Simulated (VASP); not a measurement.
C, 12 atoms in the cell. The structure is trigonal, space group R-3m (No. 166). The conventional cell has a = 2.442 Å, b = 2.442 Å, c = 25.881 Å, α = 90.00°, β = 90.00°, γ = 120.00°. Within 1.9 Å of C (site symmetry 3m) lie 3 C at 1.41 Å. Within 1.9 Å of C (site symmetry 3m) lie 3 C at 1.41 Å.  This cell differs from its parent crystal: biaxial strain in the a-b plane: -1.0 %.

| Property | Result |
| --- | --- |
| Program | VASP 6.6.1 |
| Task | single point |
| Functional | PBE |
| Potentials or basis | VASP PAW PBE potentials, release 64 (C) |
| Cutoff | 520 eV |
| k mesh | 18 × 18 × 2 |
| Occupations | gaussian, width 0.01 eV |
| Spin | no spin polarisation |
| Dipole correction | no |
| Further INCAR settings | ALGO = Normal; EDIFF = 1e-06; NBANDS = 36 |

Potentials or basis: VASP PAW PBE potentials, release 64 (C).

The run is started by

```sh
$ cat potpaw_PBE.64/C/POTCAR > POTCAR
$ mpirun -np 1 vasp_std > vasp.out
```

Hardware: 1 thread of Intel(R) Xeon(R) Platinum 8488C (Sapphire Rapids), on a shared host.

Question: How long does it take, and how much memory?

Answer: Run time: 6.6 min on 1 thread of Intel(R) Xeon(R) Platinum 8488C (Sapphire Rapids), with other jobs on the host, peak memory 0.37 GiB. Counts: scf iterations 13, k points 74.
